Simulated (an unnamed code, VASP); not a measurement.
# One calculation of GeSe, two programs

```xyz
8
Lattice="3.8355 0.0000 0.0000 0.0000 4.3954 0.0000 0.0000 0.0000 26.2112" Properties=species:S:1:pos:R:3 pbc="T T T"
Ge    2.8766    2.6394    9.0366
Ge    0.9589    0.4578   11.6777
Ge    2.8766    3.9377   14.5335
Ge    0.9589    1.7559   17.1746
Se    0.9589    4.3951    9.1354
Se    2.8766    2.2060   11.5424
Se    0.9589    2.1894   14.6688
Se    2.8766    0.0003   17.0758
```

Alike in both runs: functional PBE; dispersion D3(BJ); k mesh 7 × 6 × 1; occupations gaussian, width 0.05 eV; no spin polarisation.

The unnamed code relaxed the structure, and its values are those at the end. VASP's run is a single point on that final structure, the one shown.

```csv
,VASP,unnamed code
version,VASP 6.6.1,unnamed code
potentials or method,"VASP PAW PBE potentials, release 64 (Ge_d, Se)","scalar-relativistic, plane waves, PAW"
plane-wave cutoff (eV),410,420
valence electrons in the cell,80,120
```

The unnamed code gave:

```
gap on the k mesh at the Fermi level (eV) : 1.11
rms of the force components (eV/Å)        : 0.009
```

Q: Estimate VASP's values.

A: gap on the k mesh at the Fermi level (eV): 1.10; rms of the force components (eV/Å): 0.012.

VASP's potentials hold 80 valence electrons a cell and the unnamed code's 120, so a difference there can come from the potentials and not from the codes. The unnamed code's warnings: dispersion switch in reach.

Time and hardware:

|  | unnamed code | VASP |
| --- | --- | --- |
| wall time | 253 s | not given |
| run on | 2 threads | 1 core |
| processor | Arm Neoverse N1 | virtual AMD Turin |
| launch command | `dft run input.yaml --threads 2 --pin off --max-ram 4423MiB --backend cpu --events-out ev --progress --plain --runs-dir out` | `mpirun -np 1 vasp_std > vasp.out` |

Each run was timed once on a shared host, so it is rough. The unnamed code's time covers its whole relaxation, of 5 steps. The unnamed code was a development build. These times show the scale of the cost.
